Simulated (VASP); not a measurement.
Here is a VASP 6.6.1 calculation.

INCAR

```
PREC = Accurate ; ENCUT = 500
EDIFF = 1E-6 ; ISMEAR = 0
SIGMA = 0.1 ; LREAL = F
LASPH = T ; NELM = 120
ALGO = Normal ; ISIF = 2
LWAVE = F ; LCHARG = F
GGA = PS ; NBANDS = 16
GGA_COMPAT = F
```

File KPOINTS:

```
Automatic mesh
0
Gamma
  12 12 12
```

Contents of POSCAR:

```
InAs
1.0
    0.0000000000      3.0437484611      3.0437484611
    3.0437484611      0.0000000000      3.0437484611
    3.0437484611      3.0437484611      0.0000000000
In As
1 1
Direct
    0.0000000000      0.0000000000      0.0000000000
    0.2500000000      0.2500000000      0.2500000000
```

Potentials or basis: VASP PAW PBE potentials, release 64 (In_d, As).

The run is started by

```console
$ cat potpaw_PBE.64/In_d/POTCAR potpaw_PBE.64/As/POTCAR > POTCAR
$ mpirun -np 1 vasp_std > vasp.out
```

**Question.** Predict the pressure.

**Answer.** 0.1 GPa.

**Question.** Predict the band gap on the k mesh.

**Answer.** Zero (filled and empty bands touch).

Caveat: semilocal functionals underestimate gaps, and a narrow one can read as zero; the PAW data sets were made with another functional, which shifts forces and pressure a little; spin-orbit coupling is left out, which moves the levels of the heavy elements.

Run time: the PBEsol single point behind this (2 atoms in its input) took 34 s of wall time on one MPI rank of Intel Xeon 8481C. The host was shared with other jobs.
